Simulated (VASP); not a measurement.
InAs:

```
In As
1.0
     0.00000    3.05000    3.05000
     3.05000    0.00000    3.05000
     3.05000    3.05000    0.00000
In As
1 1
Cartesian
  0.0000 0.0000 0.0000
  1.5250 1.5250 1.5250
```

| Quantity | Value |
| --- | --- |
| Program | VASP 6.6.1 |
| Task | relaxation of cell and atoms |
| Functional | LDA |
| Potentials or basis | VASP PAW LDA potentials, release 64 (In_d, As) |
| Cutoff | 500 eV |
| k mesh | 12 × 12 × 12 |
| Occupations | gaussian, width 0.1 eV |
| Spin | no spin polarisation |

At the start: pressure -1.9 GPa; volume 28.37 Å³/atom.

**Question.** How do energy, volume and symmetry change on relaxing?

**Answer.** Over 3 steps the energy falls by 5.8 meV/atom and the volume is 27.42 Å³/atom (-3.3 %); space group F-43m (No. 216, to 0.1 Å) before and after.

The path:
| step | energy change (eV) | largest force (eV/Å) | pressure (GPa) | volume (Å³) |
| --- | --- | --- | --- | --- |
| 1 | 0.0000 | 0.0000 | -1.90 | 56.75 |
| 2 | -0.0092 | 0.0000 | 0.93 | 54.03 |
| 3 | -0.0116 | 0.0000 | -0.01 | 54.85 |

Final structure:
```
In As
1.0
     0.00000    3.01564    3.01564
     3.01564    0.00000    3.01564
     3.01564    3.01564    0.00000
In As
1 1
Direct
  0.00000 0.00000 0.00000
  0.25000 0.25000 0.25000
```

Run time: the LDA cell relaxation behind this (2 atoms in its input) needed 75 s on one MPI rank of Intel Xeon 8481C. The command was `mpirun -np 1 vasp_std > vasp.out`. The host was shared, so the time is rough.
